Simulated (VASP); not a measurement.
# InSbSe (an interface model) in VASP: single point with r2SCAN+rVV10

Aim: the single point of InSbSe (an interface model) with r2SCAN+rVV10.

All numbers are computed with VASP 6.6.1; they aren't measurements. Logs are shortened: lines on timing, memory, paths and dates and some standing lists are left out, and cuts for length are marked.

## (1) The cell of the first run

The cell holds layers of an interface, 6 atoms: a = 4.039 Å, b = 4.039 Å, c = 25.210 Å, α = 90.00°, β = 90.00°, γ = 120.00°.

## (2) Single point, r2SCAN+rVV10

POSCAR

```
InSbSe
1.0
    4.0388239968      0.0000000000      0.0000000000
   -2.0194119984      3.4977241827      0.0000000000
    0.0000000000      0.0000000000     25.2100000000
Se In Sb
2 2 2
Direct
    0.6666666667      0.3333333333      0.2874402599
    0.6666666667      0.3333333333      0.4979680811
    0.3333333333      0.6666666667      0.3373137809
    0.3333333333      0.6666666667      0.4479068941
    0.6666666667      0.3333333333      0.6596361617
    0.3333333333      0.6666666667      0.7245146715
```

INCAR.step1

```
SYSTEM = InSbSe
  PREC = Accurate
  ENCUT = 440
  ISMEAR = 0
  SIGMA = 0.04
  LREAL = .FALSE.
  LASPH = .TRUE.
  NELM = 120
  LDIPOL = .TRUE.
  IDIPOL = 3
  DIPOL = 0.5 0.5 0.492
  NBANDS = 33
  GGA = PE
  ALGO = Normal
  EDIFF = 1E-5
  LWAVE = .TRUE.
  LCHARG = .FALSE.
  GGA_COMPAT = .FALSE.
  NELMDL = -8
```

INCAR.step2

```
SYSTEM = InSbSe
  PREC = Accurate
  ENCUT = 440
  EDIFF = 1E-6
  ISMEAR = 0
  SIGMA = 0.04
  LREAL = .FALSE.
  LASPH = .TRUE.
  NELM = 120
  ALGO = Normal
  ISIF = 2
  LWAVE = .FALSE.
  LCHARG = .FALSE.
  LDIPOL = .TRUE.
  IDIPOL = 3
  DIPOL = 0.5 0.5 0.492
  METAGGA = R2SCAN
  LMIXTAU = .TRUE.
  LUSE_VDW = .TRUE.
  IVDW_NL = 2
  BPARAM = 11.95
  CPARAM = 0.0093
  NBANDS = 33
  ISTART = 1
  GGA_COMPAT = .FALSE.
```

KPOINTS

```
Automatic mesh
0
G
  12 12 1
  0 0 0
```

Potentials or basis: VASP PAW PBE potentials, release 64 (Se, In_d, Sb).

The run is started by

```
$ cat potpaw_PBE.64/Se/POTCAR potpaw_PBE.64/In_d/POTCAR potpaw_PBE.64/Sb/POTCAR > POTCAR
$ cp INCAR.step1 INCAR
$ mpirun -np 1 vasp_std > vasp.out
$ cp INCAR.step2 INCAR
$ mpirun -np 1 vasp_std > vasp.out
```

OUTCAR:

```text
SYSTEM = InSbSe
   PREC = Accurate
   ENCUT = 440
   EDIFF = 1E-6
   ISMEAR = 0
   LREAL = .FALSE.
   LASPH = .TRUE.
   NELM = 120
   ISIF = 2
   METAGGA = R2SCAN
   IVDW_NL = 2
   BPARAM = 11.95
   ISTART = 1

 ion  position               nearest neighbor table
   1  0.667  0.333  0.287-   3 2.65   3 2.65   3 2.65
   2  0.667  0.333  0.498-   4 2.65   4 2.65   4 2.65
   3  0.333  0.667  0.337-   1 2.65   1 2.65   1 2.65   4 2.79
   4  0.333  0.667  0.448-   2 2.65   2 2.65   2 2.65   3 2.79
   5  0.667  0.333  0.660-   6 2.85   6 2.85   6 2.85
   6  0.333  0.667  0.725-   5 2.85   5 2.85   5 2.85

  LATTYP: Found a hexagonal cell.
 ALAT       =     4.0388239968
 C/A-ratio  =     6.2419159686

  Lattice vectors:

 A1 = (   4.0388239968,   0.0000000000,   0.0000000000)
 A2 = (  -2.0194119984,   3.4977241827,   0.0000000000)
 A3 = (   0.0000000000,   0.0000000000,  25.2100000000)

Analysis of symmetry for initial positions (statically):
=====================================================================
 Subroutine PRICEL returns:
 Original cell was already a primitive cell.

 Routine SETGRP: Setting up the symmetry group for a
 hexagonal supercell.

 Subroutine GETGRP returns: Found  6 space group operations
 (whereof  6 operations were pure point group operations)
 out of a pool of 24 trial point group operations.

The static configuration has the point symmetry C_3v.

Analysis of symmetry for dynamics (positions and initial velocities):
=====================================================================
 Subroutine PRICEL returns:
 Original cell was already a primitive cell.

 Routine SETGRP: Setting up the symmetry group for a
 hexagonal supercell.

 Subroutine GETGRP returns: Found  6 space group operations
 (whereof  6 operations were pure point group operations)
 out of a pool of 24 trial point group operations.

The dynamic configuration has the point symmetry C_3v.

 Subroutine INISYM returns: Found  6 space group operations
 (whereof  6 operations are pure point group operations),
 and found     1 'primitive' translations

----------------------------------------------------------------------------------------

                                     Primitive cell

  volume of cell :     356.1339
[... 96 lines left out ...]
   NFREE  =      0    steps in history (QN), initial steepest desc. (CG)
   ISIF   =      2    stress and relaxation
   ISYM   =      2    0-nonsym 1-usesym 2-fastsym
   POTIM  = 0.5000    time-step for ionic-motion
   TEBEG  =    0.0;   TEEND  =   0.0 temperature during run
   PSTRESS=    0.0 pullay stress
   NELECT =      48.0000    total number of electrons
   NUPDOWN=      -1.0000    fix difference up-down
   EMIN   =  10.00;   EMAX   =-10.00  energy-range for DOS
   EFERMI =   0.00;   METHOD = LEGACY
   ISMEAR =     0;   SIGMA  =   0.04  broadening in eV -4-tet -1-fermi 0-gaus
   EFERMI_NEDOS =   21; number of points for ismear=-14 and -15
   IALGO  =     38    algorithm
   IMIX   =      4    mixing-type and parameters
     AMIX     =   0.40;   BMIX     =  1.00
     AMIX_MAG =   1.60;   BMIX_MAG =  1.00
  volume/ion in A,a.u.               =      59.36       400.55
  Fermi-wavevector in a.u.,A,eV,Ry     =   0.839365  1.586170  9.585759  0.704533
  Thomas-Fermi vector in A             =   1.953571
   LORBIT       =      0    0 simple, 1 ext, 2 COOP (PROOUT), +10 PAW based schemes
   METAGGA = R2SCAN    functional components
   LHFCALC =     F    Hartree Fock is set to
   AEXX    =    0.0000 exact exchange contribution
   IVDW_NL    =     2    kernel type
   BPARAM     =11.9500
   IVDW    =     0    specifies the selected vdW correction
   LEPSILON=     F    determine dielectric tensor
   LRPA    =     F    only Hartree local field effects (RPA)
 non-spin polarized calculation
 Gauss-broadening in eV      SIGMA  =   0.04
  energy-cutoff  :      440.00
  volume of cell :      356.13
 maximum number of plane-waves:      7502
 NGX is ok and might be reduce to    28
   NGX = 13   NGY = 13   NGZ = 87

 number of electron      47.9999987 magnetization

 dipolmoment           0.000000      0.000000     -0.004448 electrons x Angstroem

 Free energy of the ion-electron system (eV)
  ---------------------------------------------------
  ext. energy  EPLUGINS =         0.00000000
  ---------------------------------------------------
  free energy    TOTEN  =      -125.96571989 eV

  energy without entropy =     -125.96571989  energy(sigma->0) =     -125.96571989

 E-fermi :   0.2184     XC(G=0):  -5.3558

 val. band max:       -0.0045470258   @ k =   0.0000   0.0000   0.0000
 cond. band min:       0.7619046815   @ k =   0.0000   0.0000   0.0000
 fundamental gap:      0.7664517073
 Fermi energy:         0.2184186971

 k-point     1 :       0.0000    0.0000    0.0000
  band No.  band energies     occupation
      1     -15.7373      2.00000
      2     -15.5447      2.00000
      3     -15.5447      2.00000
      4     -15.4527      2.00000
      5     -15.4527      2.00000
      6     -15.4300      2.00000
[... 673 lines left out ...]
     32       5.6783      0.00000
     33       6.7019      0.00000

------------------------ aborting loop because EDIFF is reached ----------------------------------------

 vacuum level on the upper side and lower side of the slab       (xc-potential included)         0.016         0.077

  FORCE on cell =-STRESS in cart. coord.  units (eV):
  Direction    XX          YY          ZZ          XY          YZ          ZX
  --------------------------------------------------------------------------------------
  -------------------------------------------------------------------------------------
  Total        0.0389844      0.0389844      0.3037992      0.0000000     -0.0000000      0.0000000
  in kB        0.1753832      0.1753832      1.3667337      0.0000000     -0.0000000      0.0000000
  external PRESSURE =       0.5725000 kB  Pullay stress =       0.0000000 kB

 VOLUME and BASIS-vectors are now :
 -----------------------------------------------------------------------------
  energy-cutoff  :      440.00
  volume of cell :      356.13
      direct lattice vectors                 reciprocal lattice vectors
     4.038823997  0.000000000  0.000000000     0.247596825  0.142950094  0.000000000
    -2.019411998  3.497724183  0.000000000     0.000000000  0.285900188  0.000000000
     0.000000000  0.000000000 25.210000000     0.000000000  0.000000000  0.039666799

 POSITION                                       TOTAL-FORCE (eV/Angst)
 -----------------------------------------------------------------------------------
      2.01941      1.16591      7.24637         0.000000     -0.000000     -0.031594
      2.01941      1.16591     12.55378        -0.000000     -0.000000      0.028815
     -0.00000      2.33182      8.50368         0.000000     -0.000000      0.015193
     -0.00000      2.33182     11.29173         0.000000     -0.000000     -0.016837
      2.01941      1.16591     16.62943         0.000000     -0.000000     -0.129125
     -0.00000      2.33182     18.26501        -0.000000      0.000000      0.133548
 -----------------------------------------------------------------------------------
    total drift:                                0.000000     -0.000000     -0.000991

  FREE ENERGIE OF THE ION-ELECTRON SYSTEM (eV)
  ---------------------------------------------------
  free  energy   TOTEN  =      -125.9657198937 eV

  energy  without entropy=     -125.9657198937  energy(sigma->0) =     -125.96571989

 vacuum level on the upper side and lower side of the slab         5.049         5.109
```

OSZICAR.step1:

```text
N       E                     dE             d eps       ncg     rms          rms(c)
DAV:   1     0.361131257525E+03    0.36113E+03   -0.17477E+04  1334   0.108E+03
DAV:   2     0.173815250312E+02   -0.34375E+03   -0.33259E+03  1504   0.277E+02
DAV:   3    -0.209728498780E+02   -0.38354E+02   -0.37844E+02  1620   0.117E+02
[... 15 lines left out ...]
DAV:  19    -0.222768979445E+02   -0.26528E-04   -0.41320E-06  1061   0.195E-02    0.275E-03
DAV:  20    -0.222769227818E+02   -0.24837E-04   -0.18240E-06   936   0.815E-03    0.254E-03
DAV:  21    -0.222769429437E+02   -0.20162E-04   -0.73777E-07   837   0.653E-03    0.973E-04
DAV:  22    -0.222769568203E+02   -0.13877E-04   -0.42589E-07   840   0.363E-03    0.877E-04
DAV:  23    -0.222769656813E+02   -0.88610E-05   -0.28430E-07   819   0.483E-03
   1 F= -.22276966E+02 E0= -.22276966E+02  d E =-.412171E-16
```

Wall time 47 min (1 thread of Oxide Virtual Turin-like, shared host); peak memory 0.96 GiB.

What came out:

```yaml
Free_energy: -125.9657 eV
Largest_force: 0.134 eV/Å
Band_gap_on_the_k_mesh: 0.77 eV
```

Forces on the atoms (eV/Å):
```
Se   0.000  0.000 -0.032
Se   0.000  0.000  0.029
In   0.000  0.000  0.015
In   0.000  0.000 -0.017
Sb   0.000  0.000 -0.129
Sb   0.000  0.000  0.134
```

Levels at points of the mesh, in eV from the valence-band top:
| k point | band 20 | band 21 | band 22 | band 23 | band 24 | band 25 | band 26 | band 27 | band 28 | band 29 |
| --- | --- | --- | --- | --- | --- | --- | --- | --- | --- | --- |
| (0.00, 0.00, 0.00) | -1.75 | -1.43 | -0.61 | 0.00 | 0.00 | 0.77 | 1.97 | 2.18 | 3.03 | 3.03 |
| (0.50, 0.00, 0.00) | -2.81 | -2.72 | -2.20 | -1.76 | -1.61 | 1.30 | 1.43 | 1.88 | 2.53 | 3.42 |

Caveat: the PAW data sets were made with another functional, which shifts forces and pressure a little; spin-orbit coupling is left out, which moves the levels of the heavy elements.
